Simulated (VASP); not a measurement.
# SiGe2 (Fm-3m) in VASP: single point with r2SCAN

Aim: the single point of SiGe2 with r2SCAN.

All numbers are computed with VASP 6.6.1; they aren't measurements. Logs are shortened: lines on timing, memory, paths and dates and some standing lists are left out, and cuts for length are marked.

## (1) The cell of the first run

It takes space group Fm-3m (No. 225, cubic). Conventional cell: a = 6.497 Å, b = 6.497 Å, c = 6.497 Å, α = 90.00°, β = 90.00°, γ = 90.00°. Within 3.7 Å of Si (site symmetry m-3m) lie 8 Ge at 2.81 Å. Ge (site symmetry -43m) has 4 Si at 2.81 Å and 6 Ge at 3.25 Å within 3.7 Å.

## (2) Single point, r2SCAN

POSCAR

```
SiGe2
1.0
    0.0000000000      3.2484170000      3.2484170000
    3.2484170000      0.0000000000      3.2484170000
    3.2484170000      3.2484170000      0.0000000000
Si Ge
1 2
Direct
    0.0000000000      0.0000000000      0.0000000000
    0.2500000000      0.2500000000      0.2500000000
    0.7500000000      0.7500000000      0.7500000000
```

INCAR.step1

```
SYSTEM = SiGe2
ALGO = Normal
EDIFF = 1E-5
ENCUT = 550
GGA = PE
GGA_COMPAT = .FALSE.
ISMEAR = 1
LASPH = .TRUE.
LCHARG = .FALSE.
LREAL = .FALSE.
LWAVE = .TRUE.
NBANDS = 23
NELM = 120
PREC = Accurate
SIGMA = 0.1086
```

INCAR.step2

```
SYSTEM = SiGe2
ALGO = Normal
EDIFF = 1E-6
ENCUT = 550
GGA_COMPAT = .FALSE.
ISIF = 2
ISMEAR = 1
ISTART = 1
LASPH = .TRUE.
LCHARG = .TRUE.
LELF = .TRUE.
LMIXTAU = .TRUE.
LREAL = .FALSE.
LVHAR = .TRUE.
LWAVE = .FALSE.
METAGGA = R2SCAN
NBANDS = 23
NELM = 120
PREC = Accurate
SIGMA = 0.1086
```

KPOINTS

```
k-points
0
G
  9 9 9
  0 0 0
```

Potentials or basis: VASP PAW PBE potentials, release 64 (Si, Ge_d).

Run with:

```bash
$ cat potpaw_PBE.64/Si/POTCAR potpaw_PBE.64/Ge_d/POTCAR > POTCAR
$ cp INCAR.step1 INCAR
$ mpirun -np 1 vasp_std > vasp.out
$ cp INCAR.step2 INCAR
$ mpirun -np 1 vasp_std > vasp.out
```

OUTCAR:

```text
SYSTEM = SiGe2
   EDIFF = 1E-6
   ENCUT = 550
   ISIF = 2
   ISMEAR = 1
   ISTART = 1
   LASPH = .TRUE.
   LREAL = .FALSE.
   METAGGA = R2SCAN
   NELM = 120
   PREC = Accurate

 ion  position               nearest neighbor table
   1  0.000  0.000  0.000-   3 2.81   3 2.81   3 2.81   2 2.81   3 2.81   2 2.81   2 2.81   2 2.81

   2  0.250  0.250  0.250-   1 2.81   1 2.81   1 2.81   1 2.81
   3  0.750  0.750  0.750-   1 2.81   1 2.81   1 2.81   1 2.81

  LATTYP: Found a face centered cubic cell.
 ALAT       =     6.4968340000

  Lattice vectors:

 A1 = (   0.0000000000,   3.2484170000,   3.2484170000)
 A2 = (   3.2484170000,   0.0000000000,   3.2484170000)
 A3 = (   3.2484170000,   3.2484170000,   0.0000000000)

Analysis of symmetry for initial positions (statically):
=====================================================================
 Subroutine PRICEL returns:
 Original cell was already a primitive cell.

 Routine SETGRP: Setting up the symmetry group for a
 face centered cubic supercell.

 Subroutine GETGRP returns: Found 48 space group operations
 (whereof 48 operations were pure point group operations)
 out of a pool of 48 trial point group operations.

The static configuration has the point symmetry O_h .

Analysis of symmetry for dynamics (positions and initial velocities):
=====================================================================
 Subroutine PRICEL returns:
 Original cell was already a primitive cell.

 Routine SETGRP: Setting up the symmetry group for a
 face centered cubic supercell.

 Subroutine GETGRP returns: Found 48 space group operations
 (whereof 48 operations were pure point group operations)
 out of a pool of 48 trial point group operations.

The dynamic configuration has the point symmetry O_h .

 Subroutine INISYM returns: Found 48 space group operations
 (whereof 48 operations are pure point group operations),
 and found     1 'primitive' translations

----------------------------------------------------------------------------------------

                                     Primitive cell

  volume of cell :      68.5560

  direct lattice vectors                    reciprocal lattice vectors
     0.000000000  3.248417000  3.248417000    -0.153921125  0.153921125  0.153921125
     3.248417000  0.000000000  3.248417000     0.153921125 -0.153921125  0.153921125
     3.248417000  3.248417000  0.000000000     0.153921125  0.153921125 -0.153921125

  length of vectors
     4.593955378  4.593955378  4.593955378     0.266599209  0.266599209  0.266599209

  position of ions in fractional coordinates (direct lattice)
     0.000000000  0.000000000  0.000000000
     0.250000000  0.250000000  0.250000000
     0.750000000  0.750000000  0.750000000

  ion indices of the primitive-cell ions
   primitive index   ion index
                 1           1
                 2           2
                 3           3

----------------------------------------------------------------------------------------

 KPOINTS: k-points

Automatic generation of k-mesh.
 Grid dimensions read from file:
 generate k-points for:    9    9    9

 Generating k-lattice:

  Cartesian coordinates                     Fractional coordinates (reciprocal lattice)
    -0.017102347  0.017102347  0.017102347     0.111111111  0.000000000  0.000000000
     0.017102347 -0.017102347  0.017102347     0.000000000  0.111111111  0.000000000
     0.017102347  0.017102347 -0.017102347     0.000000000  0.000000000  0.111111111

  Length of vectors
     0.029622134  0.029622134  0.029622134

  Shift w.r.t. Gamma in fractional coordinates (k-lattice)
     0.000000000  0.000000000  0.000000000

 Subroutine IBZKPT returns following result:
 ===========================================

 Found     35 irreducible k-points:

 Following reciprocal coordinates:
            Coordinates               Weight
  0.000000  0.000000  0.000000      1.000000
  0.111111  0.000000  0.000000      8.000000
  0.222222  0.000000  0.000000      8.000000
  0.333333  0.000000  0.000000      8.000000
  0.444444  0.000000  0.000000      8.000000
  0.111111  0.111111  0.000000      6.000000
[... 16 lines left out ...]
 -0.333333  0.333333  0.000000     12.000000
  0.444444  0.444444  0.000000      6.000000
 [... further k-points ...]
   k-points           NKPTS =     35   k-points in BZ     NKDIM =     35   number of bands    NBANDS=     23
   number of dos      NEDOS =    301   number of ions     NIONS =      3
   total plane-waves  NPLWV =  46656
   dimension x,y,z NGX =    36 NGY =   36 NGZ =   36
   dimension x,y,z NGXF=    72 NGYF=   72 NGZF=   72
   ions per type =               1   2
   NGX,Y,Z   is equivalent  to a cutoff of  13.03, 13.03, 13.03 a.u.
   NGXF,Y,Z  is equivalent  to a cutoff of  26.06, 26.06, 26.06 a.u.
 SYSTEM =  SiGe2
   PREC   = accura    normal or accurate (medium, high low for compatibility)
   ISTART =      1    job   : 0-new  1-cont  2-samecut
   ICHARG =      0    charge: 1-file 2-atom 10-const
   ISPIN  =      1    spin polarized calculation?
   LNONCOLLINEAR =      F non collinear calculations
   LSORBIT =      F    spin-orbit coupling
   LASPH  =      T    aspherical Exc in radial PAW
   ENCUT  =  550.0 eV  40.42 Ry    6.36 a.u.   8.78  8.78  8.78*2*pi/ulx,y,z
   NELM   =    120;   NELMIN=  2; NELMDL=  0     # of ELM steps
   EDIFF  = 0.1E-05   stopping-criterion for ELM
   LREAL  =      F    real-space projection
   EDIFFG = 0.1E-04   stopping-criterion for IOM
   NSW    =      0    number of steps for IOM
   IBRION =     -1    ionic relax: 0-MD 1-quasi-New 2-CG
   NFREE  =      0    steps in history (QN), initial steepest desc. (CG)
   ISIF   =      2    stress and relaxation
   ISYM   =      2    0-nonsym 1-usesym 2-fastsym
   POTIM  = 0.5000    time-step for ionic-motion
   TEBEG  =    0.0;   TEEND  =   0.0 temperature during run
   PSTRESS=    0.0 pullay stress
   NELECT =      32.0000    total number of electrons
   NUPDOWN=      -1.0000    fix difference up-down
   EMIN   =  10.00;   EMAX   =-10.00  energy-range for DOS
   EFERMI =   0.00;   METHOD = LEGACY
   ISMEAR =     1;   SIGMA  =   0.11  broadening in eV -4-tet -1-fermi 0-gaus
   EFERMI_NEDOS =   21; number of points for ismear=-14 and -15
   IALGO  =     38    algorithm
   IMIX   =      4    mixing-type and parameters
     AMIX     =   0.40;   BMIX     =  1.00
     AMIX_MAG =   1.60;   BMIX_MAG =  1.00
  volume/ion in A,a.u.               =      22.85       154.21
  Fermi-wavevector in a.u.,A,eV,Ry     =   1.269920  2.399801 21.942074  1.612697
  Thomas-Fermi vector in A             =   2.402935
   LORBIT       =      0    0 simple, 1 ext, 2 COOP (PROOUT), +10 PAW based schemes
   METAGGA = R2SCAN    functional components
   LHFCALC =     F    Hartree Fock is set to
   AEXX    =    0.0000 exact exchange contribution
   IVDW    =     0    specifies the selected vdW correction
   LEPSILON=     F    determine dielectric tensor
   LRPA    =     F    only Hartree local field effects (RPA)
 non-spin polarized calculation
 Methfessel and Paxton  Order N= 1 SIGMA  =   0.11
  energy-cutoff  :      550.00
  volume of cell :       68.56
 maximum number of plane-waves:      2020
   NGX = 17   NGY = 17   NGZ = 17

 number of electron      32.0000005 magnetization

 Free energy of the ion-electron system (eV)
  ---------------------------------------------------
  ext. energy  EPLUGINS =         0.00000000
  ---------------------------------------------------
  free energy    TOTEN  =       -34.57243777 eV

  energy without entropy =      -34.57021263  energy(sigma->0) =      -34.57169606

 E-fermi :   4.8848     XC(G=0): -10.6213

 val. band max:        4.8655303272   @ k =  -0.4444   0.3333   0.1111
 cond. band min:       4.8928270073   @ k =   0.1111   0.1111   0.0000
 fundamental gap:      0.0272966800
 Fermi energy:         4.8848463873

 k-point     1 :       0.0000    0.0000    0.0000
  band No.  band energies     occupation
      1     -20.5799      2.00000
      2     -20.5799      2.00000
      3     -20.5648      2.00000
      4     -20.5648      2.00000
      5     -20.5648      2.00000
      6     -20.5345      2.00000
[... 15 lines left out ...]
     22       8.9430      0.00000
     23      10.7195      0.00000

 k-point     2 :       0.1111    0.0000    0.0000
  band No.  band energies     occupation
      1     -20.5778      2.00000
      2     -20.5778      2.00000
      3     -20.5639      2.00000
      4     -20.5637      2.00000
      5     -20.5637      2.00000
      6     -20.5353      2.00000
[... 15 lines left out ...]
     22       8.7696      0.00000
     23      11.5765      0.00000

 k-point     3 :       0.2222    0.0000    0.0000
  band No.  band energies     occupation
      1     -20.5718      2.00000
      2     -20.5718      2.00000
      3     -20.5615      2.00000
      4     -20.5608      2.00000
      5     -20.5608      2.00000
      6     -20.5378      2.00000
[... 15 lines left out ...]
     22       8.9802      0.00000
     23      13.1659      0.00000

 k-point     4 :       0.3333    0.0000    0.0000
  band No.  band energies     occupation
      1     -20.5625      2.00000
      2     -20.5625      2.00000
      3     -20.5577      2.00000
      4     -20.5564      2.00000
      5     -20.5564      2.00000
      6     -20.5416      2.00000
[... 15 lines left out ...]
     22      10.6391      0.00000
     23      13.5432      0.00000

 k-point     5 :       0.4444    0.0000    0.0000
  band No.  band energies     occupation
      1     -20.5533      2.00000
      2     -20.5522      2.00000
      3     -20.5522      2.00000
      4     -20.5503      2.00000
      5     -20.5503      2.00000
      6     -20.5459      2.00000
[... 15 lines left out ...]
     22      11.0083      0.00000
     23      12.8828      0.00000

 k-point     6 :       0.1111    0.1111    0.0000
  band No.  band energies     occupation
      1     -20.5797      2.00000
      2     -20.5748      2.00000
      3     -20.5651      2.00000
      4     -20.5627      2.00000
      5     -20.5627      2.00000
      6     -20.5361      2.00000
[... 15 lines left out ...]
     22       9.2823      0.00000
     23      10.8942      0.00000

 k-point     7 :       0.2222    0.1111    0.0000
  band No.  band energies     occupation
      1     -20.5773      2.00000
      2     -20.5682      2.00000
      3     -20.5645      2.00000
      4     -20.5600      2.00000
      5     -20.5599      2.00000
      6     -20.5384      2.00000
[... 353 lines left out ...]
     22      11.2618      0.00000
     23      12.2921      0.00000

 k-point    21 :       0.4444    0.3333    0.0000
  band No.  band energies     occupation
      1     -20.5758      2.00000
      2     -20.5667      2.00000
      3     -20.5511      2.00000
      4     -20.5489      2.00000
      5     -20.5489      2.00000
      6     -20.5471      2.00000
[... 15 lines left out ...]
     22      11.1367      0.00000
     23      13.1274      0.00000

 k-point    22 :      -0.4444    0.3333    0.0000
  band No.  band energies     occupation
      1     -20.5698      2.00000
      2     -20.5639      2.00000
      3     -20.5571      2.00000
      4     -20.5503      2.00000
      5     -20.5501      2.00000
      6     -20.5460      2.00000
[... 15 lines left out ...]
     22      11.3342      0.00000
     23      13.8446      0.00000

 k-point    23 :      -0.3333    0.3333    0.0000
  band No.  band energies     occupation
      1     -20.5617      2.00000
      2     -20.5608      2.00000
      3     -20.5594      2.00000
      4     -20.5527      2.00000
      5     -20.5526      2.00000
      6     -20.5442      2.00000
[... 15 lines left out ...]
     22      12.3192      0.00000
     23      12.9617      0.00000

 k-point    24 :       0.4444    0.4444    0.0000
  band No.  band energies     occupation
      1     -20.5776      2.00000
      2     -20.5682      2.00000
      3     -20.5544      2.00000
      4     -20.5484      2.00000
      5     -20.5483      2.00000
      6     -20.5472      2.00000
[... 15 lines left out ...]
     22      11.1281      0.00000
     23      13.3396      0.00000

 [... further k-points ...]

------------------------ aborting loop because EDIFF is reached ----------------------------------------

  FORCE on cell =-STRESS in cart. coord.  units (eV):
  Direction    XX          YY          ZZ          XY          YZ          ZX
  --------------------------------------------------------------------------------------
  -------------------------------------------------------------------------------------
  Total       -3.2490374     -3.2490374     -3.2490374     -0.0000000      0.0000000      0.0000000
  in kB      -75.9311503    -75.9311503    -75.9311503     -0.0000000      0.0000000      0.0000000
  external PRESSURE =     -75.9311503 kB  Pullay stress =       0.0000000 kB

 VOLUME and BASIS-vectors are now :
 -----------------------------------------------------------------------------
  energy-cutoff  :      550.00
  volume of cell :       68.56
      direct lattice vectors                 reciprocal lattice vectors
     0.000000000  3.248417000  3.248417000    -0.153921125  0.153921125  0.153921125
     3.248417000  0.000000000  3.248417000     0.153921125 -0.153921125  0.153921125
     3.248417000  3.248417000  0.000000000     0.153921125  0.153921125 -0.153921125

 POSITION                                       TOTAL-FORCE (eV/Angst)
 -----------------------------------------------------------------------------------
      0.00000      0.00000      0.00000        -0.000000     -0.000000      0.000000
      1.62421      1.62421      1.62421        -0.000000     -0.000000      0.000000
      4.87263      4.87263      4.87263         0.000000      0.000000     -0.000000
 -----------------------------------------------------------------------------------
    total drift:                                0.000000      0.000000      0.000000

  FREE ENERGIE OF THE ION-ELECTRON SYSTEM (eV)
  ---------------------------------------------------
  free  energy   TOTEN  =       -34.5724377695 eV

  energy  without entropy=      -34.5702126311  energy(sigma->0) =      -34.57169606
```

Wall time 2.7 min (1 thread of Intel Xeon 8481C, shared host); peak memory 0.24 GiB.

What came out:

```
Free energy            : -34.5724 eV
Pressure               : -7.6 GPa
Band gap on the k mesh : zero (bands 16 and 17 overlap by 1.69 eV)
```

Levels at points of the mesh, in eV from the Fermi level:
```tsv
k point	band 12	band 13	band 14	band 15	band 16	band 17	band 18	band 19	band 20	band 21
(0.00, 0.00, 0.00)	-5.13	-2.07	-1.42	-1.42	-1.42	-0.97	-0.97	-0.97	4.06	4.06
```

Caveat: the cell stands under tension; the PAW data sets were made with another functional, which shifts forces and pressure a little.

The gap in the log of VASP goes by the Fermi energy; the results here count the filled bands.